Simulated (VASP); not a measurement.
# Hg (I4/mmm) in VASP: a series of runs, part 2 of 2

VASP 6.6.1. The steps go on from the part before.

**4. Single point, PBE (strained)**

File INCAR:

```
SYSTEM = Hg
PREC = Accurate
ENCUT = 520
EDIFF = 1E-6
ISMEAR = 0
SIGMA = 0.1
LREAL = .False.
LASPH = .True.
NELM = 100
ALGO = Fast
ISIF = 2
LWAVE = .False.
LCHARG = .False.
GGA = PE
NBANDS = 12
```

File KPOINTS:

```
Automatic mesh
0
Gamma
  16 16 16
  0 0 0
```

File POSCAR:

```
Hg
1.0
   -2.1305440330      2.1305440330      1.8282105152
    2.1305440330     -2.1305440330      1.8282105152
    2.1305440330      2.1305440330     -1.8282105152
Hg
1
Direct
    0.0000000000      0.0000000000      0.0000000000
```

Command:

```sh
$ cat potpaw_PBE.64/Hg/POTCAR > POTCAR
$ mpirun -np 1 vasp_std > vasp.out
```

Run time: 87 s. Hardware: 1 thread of Intel Xeon Platinum 8259CL at 2.50GHz (Skylake/Cascade Lake), shared host; peak memory 0.26 GiB.

It converged, with:

* Free energy: -0.1734 eV
* Pressure: -0.4 GPa
* Band gap on the k mesh: zero (bands 6 and 7 overlap by 1.06 eV)

Stress tensor (GPa, compression positive):
```
-0.52  0.00  0.00
 0.00 -0.52  0.00
 0.00  0.00 -0.31
```

Levels at points of the mesh, in eV from the Fermi level:
| k point | band 3 | band 4 | band 5 | band 6 | band 7 | band 8 | band 9 | band 10 |
| --- | --- | --- | --- | --- | --- | --- | --- | --- |
| (0.00, 0.00, 0.00) | -6.09 | -6.09 | -5.94 | -5.68 | 11.10 | 11.10 | 13.35 | 14.46 |
| (0.50, 0.00, 0.00) | -5.82 | -5.58 | -5.46 | -1.51 | 0.07 | 7.24 | 8.23 | 11.02 |
| (0.50, 0.50, 0.00) | -5.99 | -5.81 | -5.47 | -2.36 | -0.38 | 9.30 | 10.73 | 13.61 |
| (0.50, 0.50, 0.50) | -5.54 | -5.54 | -5.47 | 0.68 | 2.88 | 2.88 | 5.77 | 7.76 |

Caveat: the cell differs from its parent crystal (strained); spin-orbit coupling is left out, which moves the levels of the heavy elements.

**5. Single point, LDA (strained)**

File INCAR:

```
PREC = Accurate
ENCUT = 520
EDIFF = 1E-7
ISMEAR = 0
SIGMA = 0.1
LREAL = False
LASPH = True
NELM = 100
ALGO = Fast
ISIF = 2
LWAVE = False
LCHARG = True
LELF = True
LVHAR = True
NBANDS = 12
```

File KPOINTS:

```
regular mesh
0
Gamma
  16 16 16
```

File POSCAR:

```
Hg
1.0
   -2.1594369752      2.1594369752      1.8804039069
    2.1594369752     -2.1594369752      1.8804039069
    2.1594369752      2.1594369752     -1.8804039069
Hg
1
Direct
    0.0000000000      0.0000000000      0.0000000000
```

Potentials or basis: VASP PAW LDA potentials, release 64 (Hg).

Command:

```sh
$ cat potpaw_LDA.64/Hg/POTCAR > POTCAR
$ mpirun -np 1 vasp_std > vasp.out
```

It took 2.3 min on 1 thread of Intel Xeon Platinum 8259CL at 2.50GHz (Skylake/Cascade Lake), shared host; peak memory 0.25 GiB.

Results (log left out):

* Free energy: -0.6419 eV
* Pressure: -4.1 GPa
* Band gap on the k mesh: zero (bands 6 and 7 overlap by 0.77 eV)

Stress tensor (GPa, compression positive):
```
-4.07  0.00  0.00
 0.00 -4.07  0.00
 0.00  0.00 -4.19
```

Levels at points of the mesh, in eV from the Fermi level:
```
           k point  band 4  band 5  band 6  band 7  band 8  band 9
(0.00, 0.00, 0.00)   -6.00   -5.83   -5.61   10.75   10.75   12.52
(0.50, 0.00, 0.00)   -5.54   -5.41   -1.66    0.09    6.97    7.99
(0.50, 0.50, 0.00)   -5.73   -5.43   -2.38   -0.29    8.71   10.17
(0.50, 0.50, 0.50)   -5.48   -5.43    0.48    2.86    2.86    5.33
```

Caveat: the cell differs from its parent crystal (strained); the cell stands under tension; spin-orbit coupling is left out, which moves the levels of the heavy elements.

**6. Single point, PBE (strained)**

File INCAR:

```
SYSTEM = Hg
PREC = Accurate
ENCUT = 520
EDIFF = 1E-7
ISMEAR = 0
SIGMA = 0.1
LREAL = .FALSE.
LASPH = .TRUE.
NELM = 60
ALGO = Fast
ISIF = 2
LWAVE = .FALSE.
LCHARG = .TRUE.
GGA = PE
LELF = .TRUE.
LVHAR = .TRUE.
NBANDS = 12
```

File KPOINTS:

```
regular mesh
0
G
  16 16 16
  0 0 0
```

File POSCAR:

```
Hg
1.0
   -2.1344971504      2.1344971504      1.6964834780
    2.1344971504     -2.1344971504      1.6964834780
    2.1344971504      2.1344971504     -1.6964834780
Hg
1
Direct
    0.0000000000      0.0000000000      0.0000000000
```

Potentials or basis: VASP PAW PBE potentials, release 64 (Hg).

Command:

```sh
$ cat potpaw_PBE.64/Hg/POTCAR > POTCAR
$ mpirun -np 1 vasp_std > vasp.out
```

It took 2.1 min on 1 thread of Intel Xeon Platinum 8259CL at 2.50GHz (Skylake/Cascade Lake), shared host; peak memory 0.25 GiB.

Results (log left out):

| Quantity | Value |
| --- | --- |
| Free energy | -0.1713 eV |
| Pressure | -0.1 GPa |
| Band gap on the k mesh | zero (bands 6 and 7 overlap by 1.36 eV) |

Stress tensor (GPa, compression positive):
```
-0.45  0.00  0.00
 0.00 -0.45  0.00
 0.00  0.00  0.60
```

Levels at points of the mesh, in eV from the Fermi level:
```tsv
k point	band 4	band 5	band 6	band 7	band 8	band 9
(0.00, 0.00, 0.00)	-5.99	-5.99	-5.59	10.91	10.91	14.63
(0.50, 0.00, 0.00)	-5.39	-5.39	-0.96	0.12	7.52	8.31
(0.50, 0.50, 0.00)	-5.80	-5.38	-2.44	-0.62	10.97	12.29
(0.50, 0.50, 0.50)	-5.44	-5.35	0.74	2.59	2.59	7.37
```

Caveat: the cell differs from its parent crystal (strained); spin-orbit coupling is left out, which moves the levels of the heavy elements.

**7. Single point, PBE (strained)**

File INCAR:

```
SYSTEM = Hg
  PREC = Accurate
  ENCUT = 520
  EDIFF = 1E-7
  ISMEAR = 0
  SIGMA = 0.1
  LREAL = .FALSE.
  LASPH = .TRUE.
  NELM = 60
  ALGO = Fast
  ISIF = 2
  LWAVE = .FALSE.
  LCHARG = .FALSE.
  GGA = PE
  NBANDS = 12
```

KPOINTS is that of step 6.

File POSCAR:

```
Hg
1.0
   -2.1223687377      2.1223687377      1.7940577261
    2.1223687377     -2.1223687377      1.7940577261
    2.1223687377      2.1223687377     -1.7940577261
Hg
1
Direct
    0.0000000000      0.0000000000      0.0000000000
```

Potentials or basis: VASP PAW PBE potentials, release 64 (Hg).

Command:

```sh
$ cat potpaw_PBE.64/Hg/POTCAR > POTCAR
$ mpirun -np 1 vasp_std > vasp.out
```

OUTCAR:

```text
SYSTEM = Hg
   PREC = Accurate
   ENCUT = 520
   EDIFF = 1E-7
   ISMEAR = 0
   LREAL = .FALSE.
   LASPH = .TRUE.
   NELM = 60
   ISIF = 2
   GGA = PE

 ion  position               nearest neighbor table
   1  0.000  0.000  0.000-

  LATTYP: Found a body centered tetragonal cell.
 ALAT       =     4.2447374754
 C/A-ratio  =     0.8453091559

  Lattice vectors:

 A1 = (  -2.1223687377,   2.1223687377,   1.7940577261)
 A2 = (   2.1223687377,  -2.1223687377,   1.7940577261)
 A3 = (   2.1223687377,   2.1223687377,  -1.7940577261)

Analysis of symmetry for initial positions (statically):
=====================================================================
 Subroutine PRICEL returns:
 Original cell was already a primitive cell.

 Routine SETGRP: Setting up the symmetry group for a
 body centered tetragonal supercell.

 Subroutine GETGRP returns: Found 16 space group operations
 (whereof 16 operations were pure point group operations)
 out of a pool of 16 trial point group operations.

The static configuration has the point symmetry D_4h.

Analysis of symmetry for dynamics (positions and initial velocities):
[... 162 lines left out ...]
 cond. band min:       0.6303937307   @ k =  -0.4375   0.5000   0.0625
 fundamental gap:      0.0780190702
 Fermi energy:         0.5734681286

 k-point     1 :       0.0000    0.0000    0.0000
  band No.  band energies     occupation
      1      -6.1858      2.00000
      2      -5.7696      2.00000
      3      -5.4880      2.00000
      4      -5.4880      2.00000
      5      -5.3696      2.00000
      6      -5.0601      2.00000
      7      11.7784      0.00000
      8      11.7784      0.00000
      9      14.4603      0.00000
     10      15.3597      0.00000
     11      15.3597      0.00000
     12      15.4429      0.00000
[... 331 lines left out ...]
 k-point    24 :      -0.0625    0.0625    0.0000
  band No.  band energies     occupation
      1      -6.1184      2.00000
      2      -5.7575      2.00000
      3      -5.4933      2.00000
      4      -5.4657      2.00000
      5      -5.3752      2.00000
      6      -5.0662      2.00000
      7      10.8278      0.00000
      8      11.8472      0.00000
      9      14.1842      0.00000
     10      15.1001      0.00000
     11      15.3015      0.00000
     12      15.8283      0.00000

 [... further k-points ...]
[... 5 lines left out ...]
  --------------------------------------------------------------------------------------
  -------------------------------------------------------------------------------------
  Total       -0.0942001     -0.0942001     -0.0226340      0.0000000      0.0000000      0.0000000
  in kB       -4.6690022     -4.6690022     -1.1218474      0.0000000      0.0000000      0.0000000
  external PRESSURE =      -3.4866173 kB  Pullay stress =       0.0000000 kB

 VOLUME and BASIS-vectors are now :
 -----------------------------------------------------------------------------
  energy-cutoff  :      520.00
  volume of cell :       32.32
      direct lattice vectors                 reciprocal lattice vectors
    -2.122368738  2.122368738  1.794057726     0.000000000  0.235585830  0.278697833
     2.122368738 -2.122368738  1.794057726     0.235585830  0.000000000  0.278697833
     2.122368738  2.122368738 -1.794057726     0.235585830  0.235585830  0.000000000

 POSITION                                       TOTAL-FORCE (eV/Angst)
 -----------------------------------------------------------------------------------
      0.00000      0.00000      0.00000         0.000000     -0.000000     -0.000000
 -----------------------------------------------------------------------------------
    total drift:                               -0.000000     -0.000000     -0.000000

  FREE ENERGIE OF THE ION-ELECTRON SYSTEM (eV)
  ---------------------------------------------------
  free  energy   TOTEN  =        -0.1746476230 eV

  energy  without entropy=       -0.1739355595  energy(sigma->0) =       -0.17429159
```

stdout:

```text
POSCAR found type information on POSCAR Hg
 POSCAR found :  1 types and       1 ions
 scaLAPACK will be used
 LDA part: xc-table for (Slater+PW92), standard interpolation
 POSCAR, INCAR and KPOINTS ok, starting setup
 FFT: planning ... GRIDC
 FFT: planning ... GRID_SOFT
 FFT: planning ... GRID
 WAVECAR not read
 entering main loop
```

Wall time 2.1 min (1 thread of Intel Xeon Platinum 8259CL at 2.50GHz (Skylake/Cascade Lake), shared host); peak memory 0.26 GiB.

What came out:

```
Free energy            : -0.1746 eV
Pressure               : -0.3 GPa
Band gap on the k mesh : zero (bands 6 and 7 overlap by 1.23 eV)
```

Stress tensor (GPa, compression positive):
```
-0.47  0.00  0.00
 0.00 -0.47  0.00
 0.00  0.00 -0.11
```

Caveat: the cell differs from its parent crystal (strained); spin-orbit coupling is left out, which moves the levels of the heavy elements.

**8. The runs side by side**

```csv
level,potentials or basis,cell,gap on the mesh (eV),pressure (GPa)
PBE,"VASP PAW PBE potentials, release 64 (Hg)","a = 3.309 Å, angles 105.2, 105.2, 118.4°, 1 atom",none,1.1
PBE,"VASP PAW PBE potentials, release 64 (Hg)","a = 3.381 Å, angles 105.6, 105.6, 117.5°, 1 atom",none,0.1
PBE,"VASP PAW PBE potentials, release 64 (Hg)","a = 3.524 Å, angles 105.6, 105.6, 117.5°, 1 atom",none,-0.4
LDA,"VASP PAW LDA potentials, release 64 (Hg)","a = 3.586 Å, angles 106.0, 106.0, 116.8°, 1 atom",none,-4.1
PBE,"VASP PAW PBE potentials, release 64 (Hg)","a = 3.463 Å, angles 103.9, 103.9, 121.3°, 1 atom",none,-0.1
PBE,"VASP PAW PBE potentials, release 64 (Hg)","a = 3.497 Å, angles 105.3, 105.3, 118.3°, 1 atom",none,-0.3
```

Alike in all rows: task single point; no spin polarisation; k mesh 16 × 16 × 16; cutoff (eV) 520; smearing gaussian 0.1 eV.

Caveats: spin-orbit coupling is left out, which moves the levels of the heavy elements; the cell stands under tension (at least some runs).

Absolute energies hang on the potentials; compare differences alone.

The gap in the log of VASP goes by the Fermi energy; the results here count the filled bands.